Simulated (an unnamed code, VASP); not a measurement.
## LiCr3: VASP beside the unnamed code

```
CELL_PARAMETERS angstrom
5.16778 0.00000 0.00000
-2.58389 4.47543 0.00000
0.00000 0.00000 4.14794
ATOMIC_POSITIONS crystal
Li 0.33333 0.66667 0.25000
Li 0.66667 0.33333 0.75000
Cr 0.83300 0.66600 0.25000
Cr 0.16700 0.83300 0.75000
Cr 0.33400 0.16700 0.25000
Cr 0.16700 0.33400 0.75000
Cr 0.83300 0.16700 0.25000
Cr 0.66600 0.83300 0.75000
```

Alike in both runs: task relaxation of cell and atoms; functional PBE; k mesh 6 × 6 × 4; occupations gaussian, width 0.1 eV; no spin polarisation.

|  | VASP | unnamed code |
| --- | --- | --- |
| version | VASP 6.6.1 | unnamed code |
| potentials or method | VASP PAW PBE potentials, release 64 (Li_sv, Cr_pv) | scalar-relativistic, plane waves, PAW |
| plane-wave cutoff (eV) | 600 | 420 |
| valence electrons in the cell | 78 | 90 |

The unnamed code gave:

* gap on the k mesh at the Fermi level, each at its own relaxed structure (eV): none
* relaxed volume (Å³/atom): 11.82
* relaxed length of the cell vector where the two differ most in proportion (Å): 5.116

Problem. Which values does VASP return?

Solution. gap on the k mesh at the Fermi level, each at its own relaxed structure (eV): none; relaxed volume (Å³/atom): 11.77; relaxed length of the cell vector where the two differ most in proportion (Å): 5.100.

A gap of «none» marks a metal or a gap that the smearing closes. VASP's potentials hold 78 valence electrons a cell and the unnamed code's 90, so a difference there can come from the potentials and not from the codes.

The k mesh is coarse, so the values compare programs but aren't converged. Noted on VASP's run: the cutoff is under 1.25 times that of the potentials, so the pressure is a little rough.

Time and hardware:

|  | VASP | unnamed code |
| --- | --- | --- |
| wall time | not given | 53 s |
| run on | 1 core | 1 thread |
| processor | Intel Xeon Platinum 8259CL (Skylake/Cascade Lake) | Arm Neoverse V1 |
| launch command | `mpirun -np 1 vasp_std > vasp.out` | `dft run input.yaml --threads 1 --pin off --max-ram 2560MiB --backend cpu --events-out ev --progress --plain --runs-dir out` |

Each time is that of a single run on a host shared with other jobs, which can slow it. The unnamed code's time covers its whole relaxation, of 6 steps. The unnamed code was a development build. These times show the scale of the cost.
